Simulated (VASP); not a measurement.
Set up this calculation in VASP 6.6.1, as the native input.

```yaml
Task: single point
Functional: PBE
Potentials_or_basis: VASP PAW PBE potentials, release 64 (Li_sv, Nb_sv, O)
Cutoff: 520 eV
k_mesh: 6 × 6 × 6
Occupations: gaussian, width 0.05 eV
Spin: no spin polarisation
Dipole_correction: no
Further_INCAR_settings: ALGO = Normal; EDIFF = 1e-07; NBANDS = 45
```

The structure of LiNbO3 lies in POSCAR:

```
LiNbO3
1.0
    2.4287000000      1.4022105988      4.4452000000
   -2.4287000000      1.4022105988      4.4452000000
    0.0000000000     -2.8044211975      4.4452000000
Li Nb O
2 2 6
Direct
    0.2500000000      0.2500000000      0.2500000000
    0.7500000000      0.7500000000      0.7500000000
    0.0000000000      0.0000000000      0.0000000000
    0.5000000000      0.5000000000      0.5000000000
    0.1303353734      0.3696646266      0.7500000000
    0.7500000000      0.1303353734      0.3696646266
    0.3696646266      0.7500000000      0.1303353734
    0.8696646266      0.6303353734      0.2500000000
    0.2500000000      0.8696646266      0.6303353734
    0.6303353734      0.2500000000      0.8696646266
```

The input as run:

INCAR

```
PREC = Accurate ; ENCUT = 520
EDIFF = 1E-7 ; ISMEAR = 0
SIGMA = 0.05 ; LREAL = F
LASPH = T ; NELM = 60
ALGO = Normal ; ISIF = 2
LWAVE = F ; LCHARG = F
GGA = PE ; NBANDS = 45
```

KPOINTS

```
Automatic mesh
0
Gamma
  6 6 6
```

Potentials or basis: VASP PAW PBE potentials, release 64 (Li_sv, Nb_sv, O).

Command:

```console
$ cat potpaw_PBE.64/Li_sv/POTCAR potpaw_PBE.64/Nb_sv/POTCAR potpaw_PBE.64/O/POTCAR > POTCAR
$ mpirun -np 1 vasp_std > vasp.out
```

It gave:

```json
{
  "Largest force": "1.725 eV/Å",
  "Band gap on the k mesh": "3.03 eV (least direct gap 3.14 eV)"
}
```

Caveat: forces of over 1 eV/Å act on the atoms, so gaps and moduli don't describe the material at rest.

Run time: 5.6 min on 1 thread of Oxide Virtual Turin-like Processor, on a shared host, peak memory 0.27 GiB.
